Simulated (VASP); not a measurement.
# Zr3Si (P4/mmm) in VASP: single point with PBE

Aim: the single point of Zr3Si with PBE.

Everything below comes from runs of VASP 6.6.1. Logs are shortened: lines on timing, memory, paths and dates and some standing lists are left out, and cuts for length are marked.

**1. The cell of the first run**

It takes space group P4/mmm (No. 123, tetragonal). The conventional cell has a = 4.589 Å, b = 4.589 Å, c = 3.225 Å, α = 90.00°, β = 90.00°, γ = 90.00°. Within 3.7 Å of Zr (site symmetry 4/mmm) lie 10 Zr at 2.80 to 3.22 Å and 4 Si at 3.24 Å. Within 3.7 Å of Zr (site symmetry mmm) lie 10 Zr at 2.80 to 3.24 Å and 4 Si at 2.80 Å. Si (site symmetry 4/mmm) has 12 Zr at 2.80 to 3.24 Å and 2 Si at 3.22 Å within 3.7 Å.

**2. Single point, PBE**

File INCAR:

```
ALGO     = Normal         # electronic algorithm
EDIFF    = 1E-6           # SCF threshold, eV
ENCUT    = 520            # plane-wave cutoff, eV
GGA      = PE             # functional
ISIF     = 2              # what is computed and relaxed
ISMEAR   = 0              # smearing method
LASPH    = T              # aspherical terms in the spheres
LCHARG   = T              # write CHGCAR
LELF     = T              # ELF
LREAL    = F              # projectors in reciprocal space
LVHAR    = T            
LWAVE    = F              # write WAVECAR
NBANDS   = 28             # bands
NELM     = 100            # most SCF steps
PREC     = Accurate       # precision mode
SIGMA    = 0.1            # smearing width, eV
```

File KPOINTS:

```
k-points
0
Gamma
  4 4 6
```

File POSCAR:

```
Zr3Si
1.0
    4.5886959900      0.0000000000      0.0000000000
    0.0000000000      4.5886959900      0.0000000000
    0.0000000000      0.0000000000      3.2248595900
Zr Si
3 1
Direct
    0.5000000000      0.5000000000      0.0000000000
    0.5000000000      0.0000000000      0.5000000000
    0.0000000000      0.5000000000      0.5000000000
    0.0000000000      0.0000000000      0.0000000000
```

Potentials or basis: VASP PAW PBE potentials, release 64 (Zr_sv, Si).

Started as:

```
> cat potpaw_PBE.64/Zr_sv/POTCAR potpaw_PBE.64/Si/POTCAR > POTCAR
> mpirun -np 1 vasp_std > vasp.out
```

OUTCAR:

```text
EDIFF = 1E-6
   ENCUT = 520
   GGA = PE
   ISIF = 2
   ISMEAR = 0
   LASPH = T
   LREAL = F
   NELM = 100
   PREC = Accurate

 ion  position               nearest neighbor table
   1  0.500  0.500  0.000-   2 2.80   3 2.80   2 2.80   3 2.80   2 2.80   2 2.80   3 2.80   3 2.80
                             4 3.24   4 3.24   4 3.24   4 3.24
   2  0.500  0.000  0.500-   1 2.80   4 2.80   1 2.80   4 2.80   1 2.80   1 2.80   4 2.80   4 2.80
                             3 3.24   3 3.24   3 3.24   3 3.24
   3  0.000  0.500  0.500-   1 2.80   4 2.80   1 2.80   4 2.80   4 2.80   4 2.80   1 2.80   1 2.80
                             2 3.24   2 3.24   2 3.24   2 3.24
   4  0.000  0.000  0.000-   2 2.80   3 2.80   2 2.80   3 2.80   3 2.80   3 2.80   2 2.80   2 2.80
                             1 3.24   1 3.24   1 3.24   1 3.24

  LATTYP: Found a simple tetragonal cell.
 ALAT       =     4.5886959900
 C/A-ratio  =     0.7027834481

  Lattice vectors:

 A1 = (   4.5886959900,   0.0000000000,   0.0000000000)
 A2 = (   0.0000000000,   4.5886959900,   0.0000000000)
 A3 = (   0.0000000000,   0.0000000000,   3.2248595900)

Analysis of symmetry for initial positions (statically):
=====================================================================
 Subroutine PRICEL returns:
 Original cell was already a primitive cell.

 Routine SETGRP: Setting up the symmetry group for a
 simple tetragonal supercell.

 Subroutine GETGRP returns: Found 16 space group operations
 (whereof 16 operations were pure point group operations)
 out of a pool of 16 trial point group operations.

The static configuration has the point symmetry D_4h.

Analysis of symmetry for dynamics (positions and initial velocities):
=====================================================================
 Subroutine PRICEL returns:
 Original cell was already a primitive cell.

 Routine SETGRP: Setting up the symmetry group for a
 simple tetragonal supercell.

 Subroutine GETGRP returns: Found 16 space group operations
 (whereof 16 operations were pure point group operations)
 out of a pool of 16 trial point group operations.

The dynamic configuration has the point symmetry D_4h.

 Subroutine INISYM returns: Found 16 space group operations
 (whereof 16 operations are pure point group operations),
 and found     1 'primitive' translations

----------------------------------------------------------------------------------------

                                     Primitive cell

  volume of cell :      67.9031

  direct lattice vectors                    reciprocal lattice vectors
     4.588695990  0.000000000  0.000000000     0.217926836  0.000000000  0.000000000
     0.000000000  4.588695990  0.000000000     0.000000000  0.217926836  0.000000000
     0.000000000  0.000000000  3.224859590     0.000000000  0.000000000  0.310091020

  length of vectors
     4.588695990  4.588695990  3.224859590     0.217926836  0.217926836  0.310091020

  position of ions in fractional coordinates (direct lattice)
     0.500000000  0.500000000  0.000000000
     0.500000000  0.000000000  0.500000000
     0.000000000  0.500000000  0.500000000
     0.000000000  0.000000000  0.000000000

  ion indices of the primitive-cell ions
   primitive index   ion index
                 1           1
                 2           2
                 3           3
                 4           4

----------------------------------------------------------------------------------------

 KPOINTS: k-points

Automatic generation of k-mesh.
 Grid dimensions read from file:
 generate k-points for:    4    4    6

 Generating k-lattice:

  Cartesian coordinates                     Fractional coordinates (reciprocal lattice)
     0.054481709  0.000000000  0.000000000     0.250000000  0.000000000  0.000000000
     0.000000000  0.054481709  0.000000000     0.000000000  0.250000000  0.000000000
     0.000000000  0.000000000  0.051681837     0.000000000  0.000000000  0.166666667

  Length of vectors
     0.054481709  0.054481709  0.051681837

  Shift w.r.t. Gamma in fractional coordinates (k-lattice)
     0.000000000  0.000000000  0.000000000

 Subroutine IBZKPT returns following result:
 ===========================================

 Found     24 irreducible k-points:

 Following reciprocal coordinates:
            Coordinates               Weight
  0.000000  0.000000  0.000000      1.000000
  0.250000  0.000000  0.000000      4.000000
  0.500000  0.000000  0.000000      2.000000
  0.250000  0.250000  0.000000      4.000000
  0.500000  0.250000  0.000000      4.000000
  0.500000  0.500000  0.000000      1.000000
[... 16 lines left out ...]
  0.500000  0.250000  0.500000      4.000000
  0.500000  0.500000  0.500000      1.000000
   k-points           NKPTS =     24   k-points in BZ     NKDIM =     24   number of bands    NBANDS=     28
   number of dos      NEDOS =    301   number of ions     NIONS =      4
   total plane-waves  NPLWV =  31104
   dimension x,y,z NGX =    36 NGY =   36 NGZ =   24
   dimension x,y,z NGXF=    72 NGYF=   72 NGZF=   48
   ions per type =               3   1
   NGX,Y,Z   is equivalent  to a cutoff of  13.04, 13.04, 12.37 a.u.
   NGXF,Y,Z  is equivalent  to a cutoff of  26.09, 26.09, 24.74 a.u.
 SYSTEM =  unknown system
   PREC   = accura    normal or accurate (medium, high low for compatibility)
   ISTART =      0    job   : 0-new  1-cont  2-samecut
   ICHARG =      2    charge: 1-file 2-atom 10-const
   ISPIN  =      1    spin polarized calculation?
   LNONCOLLINEAR =      F non collinear calculations
   LSORBIT =      F    spin-orbit coupling
   LASPH  =      T    aspherical Exc in radial PAW
   ENCUT  =  520.0 eV  38.22 Ry    6.18 a.u.   8.53  8.53  6.00*2*pi/ulx,y,z
   NELM   =    100;   NELMIN=  2; NELMDL= -5     # of ELM steps
   EDIFF  = 0.1E-05   stopping-criterion for ELM
   LREAL  =      F    real-space projection
   EDIFFG = 0.1E-04   stopping-criterion for IOM
   NSW    =      0    number of steps for IOM
   IBRION =     -1    ionic relax: 0-MD 1-quasi-New 2-CG
   NFREE  =      0    steps in history (QN), initial steepest desc. (CG)
   ISIF   =      2    stress and relaxation
   ISYM   =      2    0-nonsym 1-usesym 2-fastsym
   POTIM  = 0.5000    time-step for ionic-motion
   TEBEG  =    0.0;   TEEND  =   0.0 temperature during run
   PSTRESS=    0.0 pullay stress
   NELECT =      40.0000    total number of electrons
   NUPDOWN=      -1.0000    fix difference up-down
   EMIN   =  10.00;   EMAX   =-10.00  energy-range for DOS
   EFERMI =   0.00;   METHOD = LEGACY
   ISMEAR =     0;   SIGMA  =   0.10  broadening in eV -4-tet -1-fermi 0-gaus
   EFERMI_NEDOS =   21; number of points for ismear=-14 and -15
   IALGO  =     38    algorithm
   IMIX   =      4    mixing-type and parameters
     AMIX     =   0.40;   BMIX     =  1.00
     AMIX_MAG =   1.60;   BMIX_MAG =  1.00
  volume/ion in A,a.u.               =      16.98       114.56
  Fermi-wavevector in a.u.,A,eV,Ry     =   1.372350  2.593366 25.624475  1.883346
  Thomas-Fermi vector in A             =   2.497965
   LORBIT       =      0    0 simple, 1 ext, 2 COOP (PROOUT), +10 PAW based schemes
   GGA     = PE    functional components
   LHFCALC =     F    Hartree Fock is set to
   AEXX    =    0.0000 exact exchange contribution
   IVDW    =     0    specifies the selected vdW correction
   LEPSILON=     F    determine dielectric tensor
   LRPA    =     F    only Hartree local field effects (RPA)
 non-spin polarized calculation
 Gauss-broadening in eV      SIGMA  =   0.10
  energy-cutoff  :      520.00
  volume of cell :       67.90
 maximum number of plane-waves:      1852
 NGX is ok and might be reduce to    36
   NGX = 17   NGY = 17   NGZ = 11

 number of electron      39.9999999 magnetization

 Free energy of the ion-electron system (eV)
  ---------------------------------------------------
  ext. energy  EPLUGINS =         0.00000000
  ---------------------------------------------------
  free energy    TOTEN  =       -31.11900283 eV

  energy without entropy =      -31.10317488  energy(sigma->0) =      -31.11108885

 E-fermi :  11.5744     XC(G=0): -12.1035

 val. band max:       11.5203857399   @ k =   0.5000   0.2500   0.1667
 cond. band min:      11.5951905594   @ k =   0.0000   0.0000   0.3333
 fundamental gap:      0.0748048195
 Fermi energy:        11.5743959326

 k-point     1 :       0.0000    0.0000    0.0000
  band No.  band energies     occupation
      1     -36.6896      2.00000
      2     -36.4322      2.00000
      3     -35.9810      2.00000
      4     -15.6300      2.00000
      5     -15.6300      2.00000
      6     -14.8316      2.00000
[... 20 lines left out ...]
     27      16.6053      0.00000
     28      17.1255      0.00000

 k-point     2 :       0.2500    0.0000    0.0000
  band No.  band energies     occupation
      1     -36.6460      2.00000
      2     -36.4478      2.00000
      3     -36.0134      2.00000
      4     -15.5858      2.00000
      5     -15.3690      2.00000
      6     -14.7548      2.00000
[... 20 lines left out ...]
     27      16.2238      0.00000
     28      16.6132      0.00000

 k-point     3 :       0.5000    0.0000    0.0000
  band No.  band energies     occupation
      1     -36.5834      2.00000
      2     -36.4805      2.00000
      3     -36.0478      2.00000
      4     -15.5360      2.00000
      5     -14.8632      2.00000
      6     -14.7264      2.00000
[... 20 lines left out ...]
     27      15.0022      0.00000
     28      15.4623      0.00000

 k-point     4 :       0.2500    0.2500    0.0000
  band No.  band energies     occupation
      1     -36.6026      2.00000
      2     -36.4561      2.00000
      3     -36.0530      2.00000
      4     -15.4046      2.00000
      5     -15.2471      2.00000
      6     -14.8349      2.00000
[... 578 lines left out ...]
     27      16.4312      0.00000
     28      17.2838      0.00000

 k-point    23 :       0.5000    0.2500    0.5000
  band No.  band energies     occupation
      1     -36.4300      2.00000
      2     -36.4296      2.00000
      3     -36.1059      2.00000
      4     -15.7502      2.00000
      5     -15.4949      2.00000
      6     -15.2783      2.00000
[... 20 lines left out ...]
     27      16.9891      0.00000
     28      17.0629      0.00000

 k-point    24 :       0.5000    0.5000    0.5000
  band No.  band energies     occupation
      1     -36.4293      2.00000
      2     -36.4293      2.00000
      3     -36.1052      2.00000
      4     -15.9332      2.00000
      5     -15.4916      2.00000
      6     -15.4916      2.00000
[... 20 lines left out ...]
     27      17.1921      0.00000
     28      17.2013      0.00000

------------------------ aborting loop because EDIFF is reached ----------------------------------------

  FORCE on cell =-STRESS in cart. coord.  units (eV):
  Direction    XX          YY          ZZ          XY          YZ          ZX
  --------------------------------------------------------------------------------------
  -------------------------------------------------------------------------------------
  Total        7.9150109      7.9150109     14.7156932      0.0000000      0.0000000      0.0000000
  in kB      186.7552064    186.7552064    347.2177545      0.0000000      0.0000000      0.0000000
  external PRESSURE =     240.2427225 kB  Pullay stress =       0.0000000 kB

 VOLUME and BASIS-vectors are now :
 -----------------------------------------------------------------------------
  energy-cutoff  :      520.00
  volume of cell :       67.90
      direct lattice vectors                 reciprocal lattice vectors
     4.588695990  0.000000000  0.000000000     0.217926836  0.000000000  0.000000000
     0.000000000  4.588695990  0.000000000     0.000000000  0.217926836  0.000000000
     0.000000000  0.000000000  3.224859590     0.000000000  0.000000000  0.310091020

 POSITION                                       TOTAL-FORCE (eV/Angst)
 -----------------------------------------------------------------------------------
      2.29435      2.29435      0.00000         0.000000      0.000000      0.000000
      2.29435      0.00000      1.61243         0.000000      0.000000      0.000000
      0.00000      2.29435      1.61243         0.000000      0.000000      0.000000
      0.00000      0.00000      0.00000         0.000000      0.000000      0.000000
 -----------------------------------------------------------------------------------
    total drift:                                0.000000      0.000000      0.000000

  FREE ENERGIE OF THE ION-ELECTRON SYSTEM (eV)
  ---------------------------------------------------
  free  energy   TOTEN  =       -31.1190028283 eV

  energy  without entropy=      -31.1031748791  energy(sigma->0) =      -31.11108885
```

Run time: 32 s. Hardware: 1 thread of Intel Xeon 6975P-C, shared host; peak memory 0.19 GiB.

Results:

- Free energy: -31.1190 eV
- Pressure: 24.0 GPa
- Band gap on the k mesh: zero (band 20 reaches 12.10 eV, above the bottom of band 21 at 10.95 eV)
